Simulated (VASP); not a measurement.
# LaH3 (I4/mmm) in VASP: relaxation of volume and atoms at fixed shape with PBEsol

Aim: the relaxation of volume and atoms at fixed shape of LaH3 with PBEsol.

Everything below comes from runs of VASP 6.6.1. Logs are shortened: lines on timing, memory, paths and dates and some standing lists are left out, and cuts for length are marked.

**1. The cell of the first run**

Symmetry: I4/mmm, No. 139, tetragonal system. The conventional cell has a = 3.754 Å, b = 3.754 Å, c = 6.112 Å, α = 90.00°, β = 90.00°, γ = 90.00°. Within 3.2 Å of La (site symmetry 4/mmm) lie 14 H at 2.42 to 3.06 Å. H (site symmetry -4m2) has 4 La at 2.42 Å and 10 H at 2.42 to 3.06 Å within 3.2 Å. H (site symmetry 4/mmm) has 8 H at 2.42 Å and 6 La at 2.65 to 3.06 Å within 3.2 Å.

**2. Relaxation of volume and atoms at fixed shape, PBEsol**

The input, INCAR:

```
SYSTEM = LaH3
PREC = Accurate
ENCUT = 500
EDIFF = 1E-7
ISMEAR = 1
SIGMA = 0.02
LREAL = .FALSE.
LASPH = .TRUE.
NELM = 200
ALGO = Normal
ISIF = 8
LWAVE = .FALSE.
LCHARG = .FALSE.
GGA = PS
IBRION = 2
NSW = 80
EDIFFG = -0.01
GGA_COMPAT = .FALSE.
NELMIN = 4
LMAXMIX = 6
```

The input, KPOINTS:

```
Automatic mesh
0
G
  8 8 8
  0 0 0
```

The input, POSCAR:

```
LaH3
1.0
   -1.8770680000      1.8770680000      3.0558590000
    1.8770680000     -1.8770680000      3.0558590000
    1.8770680000      1.8770680000     -3.0558590000
La H
1 3
Direct
    0.0000000000      0.0000000000      0.0000000000
    0.7500000000      0.2500000000      0.5000000000
    0.2500000000      0.7500000000      0.5000000000
    0.5000000000      0.5000000000      0.0000000000
```

Potentials or basis: VASP PAW PBE potentials, release 64 (La, H).

Started as:

```bash
> cat potpaw_PBE.64/La/POTCAR potpaw_PBE.64/H/POTCAR > POTCAR
> mpirun -np 1 vasp_std > vasp.out
```

OUTCAR:

```text
SYSTEM = LaH3
   PREC = Accurate
   ENCUT = 500
   EDIFF = 1E-7
   ISMEAR = 1
   LREAL = .FALSE.
   LASPH = .TRUE.
   NELM = 200
   ISIF = 8
   GGA = PS
   IBRION = 2
   NSW = 80
   EDIFFG = -0.01
   NELMIN = 4

 ion  position               nearest neighbor table
   1  0.000  0.000  0.000-
   2  0.750  0.250  0.500-
   3  0.250  0.750  0.500-
   4  0.500  0.500  0.000-

  LATTYP: Found a body centered tetragonal cell.
 ALAT       =     3.7541360000
 C/A-ratio  =     1.6279958957

  Lattice vectors:

 A1 = (  -1.8770680000,   1.8770680000,   3.0558590000)
 A2 = (   1.8770680000,  -1.8770680000,   3.0558590000)
 A3 = (   1.8770680000,   1.8770680000,  -3.0558590000)

Analysis of symmetry for initial positions (statically):
=====================================================================
 Subroutine PRICEL returns:
 Original cell was already a primitive cell.

 Routine SETGRP: Setting up the symmetry group for a
 body centered tetragonal supercell.

 Subroutine GETGRP returns: Found 16 space group operations
 (whereof 16 operations were pure point group operations)
 out of a pool of 16 trial point group operations.

The static configuration has the point symmetry D_4h.

Analysis of symmetry for dynamics (positions and initial velocities):
=====================================================================
 Subroutine PRICEL returns:
 Original cell was already a primitive cell.

 Routine SETGRP: Setting up the symmetry group for a
 body centered tetragonal supercell.

 Subroutine GETGRP returns: Found 16 space group operations
 (whereof 16 operations were pure point group operations)
 out of a pool of 16 trial point group operations.

The dynamic configuration has the point symmetry D_4h.

 Subroutine INISYM returns: Found 16 space group operations
 (whereof 16 operations are pure point group operations),
 and found     1 'primitive' translations

----------------------------------------------------------------------------------------

                                     Primitive cell

  volume of cell :      43.0679

  direct lattice vectors                    reciprocal lattice vectors
    -1.877068000  1.877068000  3.055859000     0.000000000  0.266372875  0.163620115
     1.877068000 -1.877068000  3.055859000     0.266372875  0.000000000  0.163620115
     1.877068000  1.877068000 -3.055859000     0.266372875  0.266372875  0.000000000

  length of vectors
     4.047844214  4.047844214  4.047844214     0.312611661  0.312611661  0.376708133

  position of ions in fractional coordinates (direct lattice)
     0.000000000  0.000000000  0.000000000
     0.750000000  0.250000000  0.500000000
     0.250000000  0.750000000  0.500000000
     0.500000000  0.500000000  0.000000000

  ion indices of the primitive-cell ions
   primitive index   ion index
                 1           1
                 2           2
                 3           3
                 4           4

----------------------------------------------------------------------------------------

 KPOINTS: Automatic mesh

Automatic generation of k-mesh.
 Grid dimensions read from file:
 generate k-points for:    8    8    8

 Generating k-lattice:

  Cartesian coordinates                     Fractional coordinates (reciprocal lattice)
     0.000000000  0.033296609  0.020452514     0.125000000 -0.000000000  0.000000000
     0.033296609  0.000000000  0.020452514    -0.000000000  0.125000000  0.000000000
     0.033296609  0.033296609  0.000000000     0.000000000  0.000000000  0.125000000

  Length of vectors
     0.039076458  0.039076458  0.047088517

  Shift w.r.t. Gamma in fractional coordinates (k-lattice)
     0.000000000  0.000000000  0.000000000

 Subroutine IBZKPT returns following result:
 ===========================================

 Found     59 irreducible k-points:

 Following reciprocal coordinates:
            Coordinates               Weight
  0.000000  0.000000  0.000000      1.000000
  0.125000  0.000000  0.000000      8.000000
  0.250000  0.000000  0.000000      8.000000
  0.375000  0.000000  0.000000      8.000000
  0.500000  0.000000  0.000000      4.000000
  0.125000  0.125000  0.000000      8.000000
[... 16 lines left out ...]
  0.250000  0.125000  0.125000     16.000000
  0.375000  0.125000  0.125000      8.000000
 [... further k-points ...]
   k-points           NKPTS =     59   k-points in BZ     NKDIM =     59   number of bands    NBANDS=     11
   number of dos      NEDOS =    301   number of ions     NIONS =      4
   total plane-waves  NPLWV =  27000
   dimension x,y,z NGX =    30 NGY =   30 NGZ =   30
   dimension x,y,z NGXF=    60 NGYF=   60 NGZF=   60
   ions per type =               1   3
   NGX,Y,Z   is equivalent  to a cutoff of  12.32, 12.32, 12.32 a.u.
   NGXF,Y,Z  is equivalent  to a cutoff of  24.64, 24.64, 24.64 a.u.
 SYSTEM =  LaH3
   PREC   = accura    normal or accurate (medium, high low for compatibility)
   ISTART =      0    job   : 0-new  1-cont  2-samecut
   ICHARG =      2    charge: 1-file 2-atom 10-const
   ISPIN  =      1    spin polarized calculation?
   LNONCOLLINEAR =      F non collinear calculations
   LSORBIT =      F    spin-orbit coupling
   LASPH  =      T    aspherical Exc in radial PAW
   ENCUT  =  500.0 eV  36.75 Ry    6.06 a.u.   7.38  7.38  7.38*2*pi/ulx,y,z
   NELM   =    200;   NELMIN=  4; NELMDL= -5     # of ELM steps
   EDIFF  = 0.1E-06   stopping-criterion for ELM
   LREAL  =      F    real-space projection
   EDIFFG = -.1E-01   stopping-criterion for IOM
   NSW    =     80    number of steps for IOM
   IBRION =      2    ionic relax: 0-MD 1-quasi-New 2-CG
   NFREE  =      1    steps in history (QN), initial steepest desc. (CG)
   ISIF   =      8    stress and relaxation
   ISYM   =      2    0-nonsym 1-usesym 2-fastsym
   POTIM  = 0.5000    time-step for ionic-motion
   TEBEG  =    0.0;   TEEND  =   0.0 temperature during run
   PSTRESS=    0.0 pullay stress
   NELECT =      14.0000    total number of electrons
   NUPDOWN=      -1.0000    fix difference up-down
   EMIN   =  10.00;   EMAX   =-10.00  energy-range for DOS
   EFERMI =   0.00;   METHOD = LEGACY
   ISMEAR =     1;   SIGMA  =   0.02  broadening in eV -4-tet -1-fermi 0-gaus
   EFERMI_NEDOS =   21; number of points for ismear=-14 and -15
   IALGO  =     38    algorithm
   IMIX   =      4    mixing-type and parameters
     AMIX     =   0.40;   BMIX     =  1.00
     AMIX_MAG =   1.60;   BMIX_MAG =  1.00
  volume/ion in A,a.u.               =      10.77        72.66
  Fermi-wavevector in a.u.,A,eV,Ry     =   1.125641  2.127152 17.239489  1.267067
  Thomas-Fermi vector in A             =   2.262319
   LORBIT       =      0    0 simple, 1 ext, 2 COOP (PROOUT), +10 PAW based schemes
   GGA     = PS    functional components
   LHFCALC =     F    Hartree Fock is set to
   AEXX    =    0.0000 exact exchange contribution
   IVDW    =     0    specifies the selected vdW correction
   LEPSILON=     F    determine dielectric tensor
   LRPA    =     F    only Hartree local field effects (RPA)
 conjugate gradient relaxation of ions
 non-spin polarized calculation
 Methfessel and Paxton  Order N= 1 SIGMA  =   0.02
  energy-cutoff  :      500.00
  volume of cell :       43.07
 maximum number of plane-waves:      1118
 NGX is ok and might be reduce to    30

--------------------------------------- Ionic step        1  -------------------------------------------

 number of electron      13.9999998 magnetization

 Free energy of the ion-electron system (eV)
  ---------------------------------------------------
  ext. energy  EPLUGINS =         0.00000000
  ---------------------------------------------------
  free energy    TOTEN  =       -17.67982979 eV

  energy without entropy =      -17.67982979  energy(sigma->0) =      -17.67982979

------------------------ aborting loop because EDIFF is reached ----------------------------------------

  FORCE on cell =-STRESS in cart. coord.  units (eV):
  Direction    XX          YY          ZZ          XY          YZ          ZX
  --------------------------------------------------------------------------------------
  -------------------------------------------------------------------------------------
  Total       -0.6754451     -0.6754451     -0.9848759      0.0000000     -0.0000000      0.0000000
  in kB      -25.1273858    -25.1273858    -36.6385940      0.0000000     -0.0000000      0.0000000
  external PRESSURE =     -28.9644552 kB  Pullay stress =       0.0000000 kB
[... 61 lines left out ...]
  energy  without entropy=      -17.6934997333  energy(sigma->0) =      -17.69349822

--------------------------------------- Ionic step        3  -------------------------------------------

 number of electron      13.9999999 magnetization

 Free energy of the ion-electron system (eV)
  ---------------------------------------------------
  ext. energy  EPLUGINS =         0.00000000
  ---------------------------------------------------
  free energy    TOTEN  =       -17.69424334 eV

  energy without entropy =      -17.69424334  energy(sigma->0) =      -17.69424334

 E-fermi :   7.4375     XC(G=0): -10.3557

 val. band max:        7.3351484609   @ k =   0.0000   0.0000   0.0000
 cond. band min:       7.5875762663   @ k =   0.5000   0.0000   0.0000
 fundamental gap:      0.2524278053
 Fermi energy:         7.4374889214

 k-point     1 :       0.0000    0.0000    0.0000
  band No.  band energies     occupation
      1     -25.2586      2.00000
      2      -8.4944      2.00000
      3      -8.4067      2.00000
      4      -8.4067      2.00000
      5      -0.1297      2.00000
      6       5.1849      2.00000
      7       7.3351      2.00000
      8       7.6642     -0.00000
      9       8.7424      0.00000
     10       8.7424      0.00000
     11       9.2150      0.00000
[... 309 lines left out ...]
 k-point    24 :       0.3750    0.1250    0.1250
  band No.  band energies     occupation
      1     -25.0585      2.00000
      2      -9.6275      2.00000
      3      -8.9529      2.00000
      4      -8.7298      2.00000
      5       2.6874      2.00000
      6       3.3962      2.00000
      7       4.2965      2.00000
      8       8.5304      0.00000
      9       9.2581      0.00000
     10       9.5059      0.00000
     11       9.8440      0.00000

 [... further k-points ...]

------------------------ aborting loop because EDIFF is reached ----------------------------------------

  FORCE on cell =-STRESS in cart. coord.  units (eV):
  Direction    XX          YY          ZZ          XY          YZ          ZX
  --------------------------------------------------------------------------------------
  -------------------------------------------------------------------------------------
  Total        0.0963531      0.0963531     -0.2051054      0.0000000      0.0000000      0.0000000
  in kB        3.7171221      3.7171221     -7.9125834      0.0000000      0.0000000      0.0000000
  external PRESSURE =      -0.1594464 kB  Pullay stress =       0.0000000 kB
[... 19 lines left out ...]
  FREE ENERGIE OF THE ION-ELECTRON SYSTEM (eV)
  ---------------------------------------------------
  free  energy   TOTEN  =       -17.6942433359 eV

  energy  without entropy=      -17.6942433359  energy(sigma->0) =      -17.69424334

 reached required accuracy - stopping structural energy minimisation
```

It took 2.6 min on 1 thread of Intel Xeon 8481C, shared host; peak memory 0.21 GiB.

Results:

| Quantity | Value |
| --- | --- |
| Free energy | -17.6942 eV |
| Relaxed volume | 10.38 Å³/atom |
| Relaxed cell | a = 3.999 Å, b = 3.999 Å, c = 3.999 Å, α = 124.75°, β = 124.75°, γ = 81.96° |
| Space group after relaxing (to 0.1 Å) | I4/mmm (No. 139) |
| Energy gained by relaxing | 3.6 meV/atom |
| Ionic steps | 3 |
| Pressure after relaxing | 0.0 GPa |
| Band gap on the k mesh | 0.25 eV (least direct gap 0.33 eV) |

Step by step:
```
step  energy change (eV)  largest force (eV/Å)  pressure (GPa)  volume (Å³)
   1              0.0000                0.0000           -2.90        43.07
   2             -0.0137                0.0000           -0.69        41.87
   3             -0.0144                0.0000           -0.02        41.53
```

Final structure:
```
CELL_PARAMETERS angstrom
-1.85447 1.85447 3.01906
1.85447 -1.85447 3.01906
1.85447 1.85447 -3.01906
ATOMIC_POSITIONS crystal
La 0.00000 0.00000 0.00000
H 0.75000 0.25000 0.50000
H 0.25000 0.75000 0.50000
H 0.50000 0.50000 0.00000
```

Levels at points of the mesh, in eV from the valence-band top:
```tsv
k point	band 5	band 6	band 7	band 8	band 9	band 10
(0.00, 0.00, 0.00)	-7.46	-2.15	0.00	0.33	1.41	1.41
(0.50, 0.00, 0.00)	-5.44	-3.21	-1.48	0.25	1.42	2.14
(0.50, 0.50, 0.00)	-5.19	-5.03	-2.12	1.93	2.23	2.23
(0.50, 0.50, 0.50)	-4.94	-4.47	-2.71	2.20	2.20	2.39
```

Caveat: the PAW data sets were made with another functional, which shifts forces and pressure a little; spin-orbit coupling is left out, which moves the levels of the heavy elements. A k mesh can miss the band edges.
